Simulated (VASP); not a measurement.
Here is a VASP 6.6.1 calculation.

Contents of INCAR:

```
SYSTEM = NbSe2I
  ALGO = Normal
  EDIFF = 1E-6
  ENCUT = 500
  GGA = PE
  GGA_COMPAT = .FALSE.
  ISIF = 2
  ISMEAR = 0
  LASPH = .TRUE.
  LCHARG = .FALSE.
  LREAL = .FALSE.
  LWAVE = .FALSE.
  NBANDS = 24
  NELM = 120
  PREC = Accurate
  SIGMA = 0.1
```

KPOINTS

```
k-points
0
G
  6 6 2
  0 0 0
```

POSCAR

```
NbSe2I
1.0
    3.4172377768      0.0000000000      0.0000000000
   -1.7086188884      2.9594147255      0.0000000000
    0.0000000000      0.0000000000     10.9311835108
Nb Se I
1 2 1
Direct
    0.0000000000      0.0000000000      0.0000000000
    0.3333333333      0.6666666667      0.1565452564
    0.6666666667      0.3333333333      0.8434547436
    0.0000000000      0.0000000000      0.5000000000
```

Potentials or basis: VASP PAW PBE potentials, release 64 (Nb_sv, Se, I).

Launch:

```console
$ cat potpaw_PBE.64/Nb_sv/POTCAR potpaw_PBE.64/Se/POTCAR potpaw_PBE.64/I/POTCAR > POTCAR
$ mpirun -np 1 vasp_std > vasp.out
```

Question: Predict the band gap on the k mesh.

Answer: Zero (bands 16 and 17 overlap by 0.25 eV).

Question: What does it give for the largest force?

Answer: 0.061 eV/Å.

Question: What does it give for the pressure?

Answer: 0.9 GPa.

Stress tensor (GPa, compression positive):
```
 1.36  0.00  0.00
 0.00  1.36  0.00
 0.00  0.00 -0.15
```

Caveat: spin-orbit coupling is left out, which moves the levels of the heavy elements; this functional lacks dispersion, which binds layers or chains, so the pressure and a relaxed spacing across them are unreliable.

Time and hardware: the PBE single point behind this (4 atoms in its input) needed 43 s on one MPI rank of Intel Xeon 8481C. The host was shared with other jobs, which can slow a run.
